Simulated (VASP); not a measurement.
# Cs (C2/m) in VASP: relaxation of cell and atoms with r2SCAN

Aim: the relaxation of cell and atoms of Cs with r2SCAN.

All numbers are computed with VASP 6.6.1; they aren't measurements. Logs are shortened: lines on timing, memory, paths and dates and some standing lists are left out, and cuts for length are marked.

### 1 The cell of the first run

Symmetry: C2/m, No. 12, monoclinic system. Conventional cell: a = 6.038 Å, b = 8.676 Å, c = 5.110 Å, α = 90.00°, β = 120.26°, γ = 90.00°.

### 2 Relaxation of cell and atoms, r2SCAN

Input file POSCAR:

```
Cs
1.0
    3.0190110000     -4.3381320000      0.0000000000
    3.0190110000      4.3381320000      0.0000000000
   -2.5749360000      0.0000000000      4.4138870000
Cs
1
Direct
    0.0000000000      0.0000000000      0.5000000000
```

Input file INCAR.step1:

```
SYSTEM = Cs
PREC = Accurate ; ENCUT = 600
ISMEAR = -1 ; SIGMA = 0.05
LREAL = .FALSE. ; LASPH = .TRUE.
NELM = 60 ; GGA = PE
ALGO = Normal ; EDIFF = 1E-4
LWAVE = .TRUE. ; LCHARG = .FALSE.
```

Input file INCAR.step2:

```
SYSTEM = Cs
PREC = Accurate ; ENCUT = 600
EDIFF = 1E-6 ; ISMEAR = -1
SIGMA = 0.05 ; LREAL = .FALSE.
LASPH = .TRUE. ; NELM = 60
ALGO = Normal ; ISIF = 3
LWAVE = .FALSE. ; LCHARG = .FALSE.
METAGGA = R2SCAN ; LMIXTAU = .TRUE.
IBRION = 2 ; NSW = 60
EDIFFG = -0.01 ; ISTART = 1
```

Input file KPOINTS:

```
regular mesh
0
G
  6 6 6
  0 0 0
```

Potentials or basis: VASP PAW PBE potentials, release 64 (Cs_sv).

Run with:

```
$ cat potpaw_PBE.64/Cs_sv/POTCAR > POTCAR
$ cp INCAR.step1 INCAR
$ mpirun -np 1 vasp_std > vasp.out
$ cp INCAR.step2 INCAR
$ mpirun -np 1 vasp_std > vasp.out
```

OUTCAR:

```text
SYSTEM = Cs
   PREC = Accurate
   ENCUT = 600
   EDIFF = 1E-6
   ISMEAR = -1
   LREAL = .FALSE.
   LASPH = .TRUE.
   NELM = 60
   ISIF = 3
   METAGGA = R2SCAN
   IBRION = 2
   NSW = 60
   EDIFFG = -0.01
   ISTART = 1

 ion  position               nearest neighbor table
   1  0.000  0.000  0.500-

  LATTYP: Found a base centered monoclinic cell.
 ALAT       =     6.0380220000
 B/A-ratio  =     1.4369381231
 C/A-ratio  =     0.8463132639
 COS(beta)  =    -0.5038956400

  Lattice vectors:

 A1 = (   3.0190110000,  -4.3381320000,   0.0000000000)
 A2 = (   3.0190110000,   4.3381320000,   0.0000000000)
 A3 = (  -2.5749360000,   0.0000000000,   4.4138870000)

Analysis of symmetry for initial positions (statically):
=====================================================================
 Subroutine PRICEL returns:
 Original cell was already a primitive cell.

 Routine SETGRP: Setting up the symmetry group for a
 base centered monoclinic supercell.

 Subroutine GETGRP returns: Found  4 space group operations
 (whereof  4 operations were pure point group operations)
 out of a pool of  4 trial point group operations.

The static configuration has the point symmetry C_2h.

Analysis of symmetry for dynamics (positions and initial velocities):
=====================================================================
 Subroutine PRICEL returns:
 Original cell was already a primitive cell.

 Routine SETGRP: Setting up the symmetry group for a
 base centered monoclinic supercell.

 Subroutine GETGRP returns: Found  4 space group operations
 (whereof  4 operations were pure point group operations)
 out of a pool of  4 trial point group operations.

The dynamic configuration has the point symmetry C_2h.

 Subroutine INISYM returns: Found  4 space group operations
 (whereof  4 operations are pure point group operations),
 and found     1 'primitive' translations

----------------------------------------------------------------------------------------

                                     Primitive cell

  volume of cell :     115.6162

  direct lattice vectors                    reciprocal lattice vectors
     3.019011000 -4.338132000  0.000000000     0.165617151 -0.115256982  0.096616330
     3.019011000  4.338132000  0.000000000     0.165617151  0.115256982  0.096616330
    -2.574936000  0.000000000  4.413887000     0.000000000  0.000000000  0.226557680

  length of vectors
     5.285245185  5.285245185  5.110058107     0.223713942  0.223713942  0.226557680
[... 88 lines left out ...]
   TEBEG  =    0.0;   TEEND  =   0.0 temperature during run
   PSTRESS=    0.0 pullay stress
   NELECT =       9.0000    total number of electrons
   NUPDOWN=      -1.0000    fix difference up-down
   EMIN   =  10.00;   EMAX   =-10.00  energy-range for DOS
   EFERMI =   0.00;   METHOD = LEGACY
   ISMEAR =    -1;   SIGMA  =   0.05  broadening in eV -4-tet -1-fermi 0-gaus
   EFERMI_NEDOS =   21; number of points for ismear=-14 and -15
   IALGO  =     38    algorithm
   IMIX   =      4    mixing-type and parameters
     AMIX     =   0.40;   BMIX     =  1.00
     AMIX_MAG =   1.60;   BMIX_MAG =  1.00
  volume/ion in A,a.u.               =     115.62       780.22
  Fermi-wavevector in a.u.,A,eV,Ry     =   0.699009  1.320936  6.647992  0.488614
  Thomas-Fermi vector in A             =   1.782770
   LORBIT       =      0    0 simple, 1 ext, 2 COOP (PROOUT), +10 PAW based schemes
   METAGGA = R2SCAN    functional components
   LHFCALC =     F    Hartree Fock is set to
   AEXX    =    0.0000 exact exchange contribution
   IVDW    =     0    specifies the selected vdW correction
   LEPSILON=     F    determine dielectric tensor
   LRPA    =     F    only Hartree local field effects (RPA)
 conjugate gradient relaxation of ions
 non-spin polarized calculation
  energy-cutoff  :      600.00
  volume of cell :      115.62
 maximum number of plane-waves:      3882
   NGX = 21   NGY = 21   NGZ = 21

--------------------------------------- Ionic step        1  -------------------------------------------

 number of electron       9.0000000 magnetization

 Free energy of the ion-electron system (eV)
  ---------------------------------------------------
  ext. energy  EPLUGINS =         0.00000000
  ---------------------------------------------------
  free energy    TOTEN  =       -25.00938263 eV

  energy without entropy =      -24.99580467  energy(sigma->0) =      -25.00259365

------------------------ aborting loop because EDIFF is reached ----------------------------------------

  FORCE on cell =-STRESS in cart. coord.  units (eV):
  Direction    XX          YY          ZZ          XY          YZ          ZX
  --------------------------------------------------------------------------------------
  -------------------------------------------------------------------------------------
  Total        0.0983894      0.0942828      0.0840614      0.0000000      0.0000000     -0.0316895
  in kB        1.3634533      1.3065455      1.1649000      0.0000000      0.0000000     -0.4391444
  external PRESSURE =       1.2782996 kB  Pullay stress =       0.0000000 kB
[... 197 lines left out ...]
--------------------------------------- Ionic step        7  -------------------------------------------

 number of electron       8.9999999 magnetization

 Free energy of the ion-electron system (eV)
  ---------------------------------------------------
  ext. energy  EPLUGINS =         0.00000000
  ---------------------------------------------------
  free energy    TOTEN  =       -25.01383089 eV

  energy without entropy =      -24.99782645  energy(sigma->0) =      -25.00582867

 E-fermi :   0.3855     XC(G=0):  -5.4488

 val. band max:        0.3834323356   @ k =   0.5000   0.1667   0.0000
 cond. band min:       0.3946232258   @ k =   0.5000   0.3333  -0.0000
 fundamental gap:      0.0111908901
 Fermi energy:         0.3855345569

 k-point     1 :       0.0000    0.0000    0.0000
  band No.  band energies     occupation
      1     -24.4713      2.00000
      2     -10.8479      2.00000
      3     -10.8468      2.00000
      4     -10.8457      2.00000
      5      -1.3420      2.00000
      6       3.0279      0.00000
      7       3.1159      0.00000
      8       3.2318      0.00000
[... 243 lines left out ...]
 k-point    24 :      -0.1667    0.1667    0.1667
  band No.  band energies     occupation
      1     -24.4688      2.00000
      2     -10.8803      2.00000
      3     -10.8666      2.00000
      4     -10.8633      2.00000
      5      -0.7676      2.00000
      6       2.6830      0.00000
      7       2.8083      0.00000
      8       2.8975      0.00000

 [... further k-points ...]
[... 5 lines left out ...]
  --------------------------------------------------------------------------------------
  -------------------------------------------------------------------------------------
  Total        0.0050401      0.0006972      0.0010680      0.0000000      0.0000000     -0.0024599
  in kB        0.0653036      0.0090328      0.0138380      0.0000000      0.0000000     -0.0318717
  external PRESSURE =       0.0293915 kB  Pullay stress =       0.0000000 kB
[... 16 lines left out ...]
  FREE ENERGIE OF THE ION-ELECTRON SYSTEM (eV)
  ---------------------------------------------------
  free  energy   TOTEN  =       -25.0138308894 eV

  energy  without entropy=      -24.9978264514  energy(sigma->0) =      -25.00582867

 reached required accuracy - stopping structural energy minimisation
```

OUTCAR.step1:

```text
SYSTEM = Cs
   PREC = Accurate
   ENCUT = 600
   ISMEAR = -1
   LREAL = .FALSE.
   LASPH = .TRUE.
[... 483 lines left out ...]
 -----------------------------------------------------------------------------------
     -1.28747      0.00000      2.20694         0.000000      0.000000      0.000000
 -----------------------------------------------------------------------------------
    total drift:                               -0.000000      0.000000      0.000000

  FREE ENERGIE OF THE ION-ELECTRON SYSTEM (eV)
  ---------------------------------------------------
  free  energy   TOTEN  =        -0.8455474543 eV

  energy  without entropy=       -0.8315870148  energy(sigma->0) =       -0.83856723
```

Wall time 31 min (1 thread of AMD EPYC 7R13 (Zen 3), shared host); peak memory 0.3 GiB.

What came out:

* Free energy: -25.0138 eV
* Relaxed volume: 123.66 Å³/atom
* Relaxed cell: a = 5.420 Å, b = 5.420 Å, c = 5.344 Å, α = 108.22°, β = 108.22°, γ = 109.99°
* Space group after relaxing (to 0.1 Å): C2/m (No. 12)
* Energy gained by relaxing: 4.4 meV/atom
* Ionic steps: 7
* Pressure after relaxing: 0.0 GPa
* Band gap on the k mesh: zero (an odd number of electrons rules out a gap without spin polarisation)

Step by step:
```tsv
step	energy change (eV)	largest force (eV/Å)	pressure (GPa)	volume (Å³)
1	0.0000	0.0000	0.13	115.62
2	-0.0013	0.0000	0.11	117.17
3	-0.0036	0.0000	0.03	121.90
4	-0.0039	0.0000	-0.01	124.27
5	-0.0040	0.0000	0.00	124.22
6	-0.0042	0.0000	0.00	124.04
7	-0.0044	0.0000	0.00	123.66
```

Final structure:
```
Cs
1.0
     3.10771   -4.43946   -0.09007
     3.10771    4.43946   -0.09007
    -2.78226    0.00000    4.56206
Cs
1
Direct
  0.00000 0.00000 0.50000
```

Levels at points of the mesh, in eV from the Fermi level:
```
           k point  band 1  band 2  band 3  band 4  band 5  band 6  band 7  band 8
(0.00, 0.00, 0.00)  -24.86  -11.23  -11.23  -11.23   -1.73    2.64    2.73    2.85
(0.50, 0.00, 0.00)  -24.85  -11.34  -11.26  -11.23    0.09    0.65    1.81    3.55
(0.50, 0.50, 0.00)  -24.85  -11.34  -11.27  -11.23    0.11    0.71    1.87    3.40
(0.00, 0.00, 0.50)  -24.85  -11.34  -11.26  -11.23    0.10    0.67    1.88    3.43
(0.50, 0.00, 0.50)  -24.85  -11.35  -11.27  -11.23    0.15    0.80    1.81    3.41
(0.50, 0.50, 0.50)  -24.85  -11.32  -11.31  -11.30    0.68    0.71    2.99    3.02
```

Caveat: the PAW data sets were made with another functional, which shifts forces and pressure a little; spin-orbit coupling is left out, which moves the levels of the heavy elements.
